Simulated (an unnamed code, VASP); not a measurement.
## Two plane-wave programs on AlN

```
Al N
1.0
     3.08200    0.00000    0.00000
    -1.54100    2.66909    0.00000
     0.00000    0.00000   28.00000
Al N
1 1
Direct
  0.33333 0.66667 0.50000
  0.66667 0.33333 0.50000
```

Alike in both runs: task single point; functional PBE; k mesh 9 × 9 × 1; occupations gaussian, width 0.02 eV; no spin polarisation.

|  | VASP | unnamed code |
| --- | --- | --- |
| version | VASP 6.6.1 | unnamed code |
| potentials or method | VASP PAW PBE potentials, release 64 (Al, N), cutoff 520 eV | scalar-relativistic, plane waves, PAW |
| valence electrons in the cell | 8 | 8 |

```csv
,VASP,unnamed code,unnamed code less VASP
gap on the k mesh at the Fermi level (eV),3.03,3.03,-0.001
least direct gap on the mesh (eV),3.69,3.69,-0.003
```

Run times:

- unnamed code: 3.2 s of wall time on 1 thread of an Arm Neoverse V2, started by `dft run input.yaml --threads 1 --pin off --max-ram 3072MiB --backend cpu --events-out ev --progress --plain --runs-dir out`.

Each time is that of a single run on a host shared with other jobs, which can slow it. A time includes anything else that the run computed. The unnamed code was a development build. These times show the scale of the cost.
